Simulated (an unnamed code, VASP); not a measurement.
One calculation of Be3ZnSe4, two programs

```xyz
8
Lattice="5.3541 0.0000 0.0000 0.0000 5.3541 0.0000 0.0000 0.0000 5.3541" Properties=species:S:1:pos:R:3 pbc="T T T"
Be    0.0000    2.6770    0.0000
Be    2.6770    0.0000    0.0000
Be    0.0000    0.0000    2.6770
Zn    0.0000    0.0000    0.0000
Se    1.3873    3.9668    3.9668
Se    1.3873    1.3873    1.3873
Se    3.9668    1.3873    3.9668
Se    3.9668    3.9668    1.3873
```

Change from the starting cell: species swapped into the TaCu3Te4 type (P-43m, No. 215).

Alike in both runs: functional PBE; k mesh 2 × 2 × 2; occupations gaussian, width 0.15 eV; no spin polarisation.

The unnamed code relaxed the structure, and its values are those at the end. VASP's run is a single point on that final structure, the one shown.

|  | VASP | unnamed code |
| --- | --- | --- |
| version | VASP 6.6.1 | unnamed code |
| potentials or method | VASP PAW PBE potentials, release 64 (Be, Zn, Se) | scalar-relativistic, plane waves, PAW |
| plane-wave cutoff (eV) | 600 | 420 |
| valence electrons in the cell | 42 | 82 |

|  | VASP | unnamed code | unnamed code less VASP |
| --- | --- | --- | --- |
| gap on the k mesh at the Fermi level (eV) | 2.68 | 2.69 | +0.012 |
| least direct gap on the mesh (eV) | 2.68 | 2.69 | +0.012 |
| pressure (GPa) | 0.1 | 0.0 | -0.19 |
| rms of the force components (eV/Å) | 0.013 | 0.002 | -0.0105 |

VASP's potentials hold 42 valence electrons a cell and the unnamed code's 82, so a difference there can come from the potentials and not from the codes.

The k mesh is coarse, so the values compare programs but aren't converged.

Time and hardware:

|  | unnamed code | VASP |
| --- | --- | --- |
| wall time | 6.1 s | not given |
| run on | 1 thread | 1 core |
| processor | Intel Xeon 6975P-C (Granite Rapids) | Intel Xeon 8259CL |
| launch command | `dft run input.yaml --threads 1 --pin off --max-ram 2560MiB --backend cpu --events-out ev --progress --plain --runs-dir out` | `mpirun -np 1 vasp_std > vasp.out` |

Each run was timed once on a shared host, so it is rough. The unnamed code's time covers its whole relaxation, of 5 steps. The unnamed code was a development build. These times show the scale of the cost.
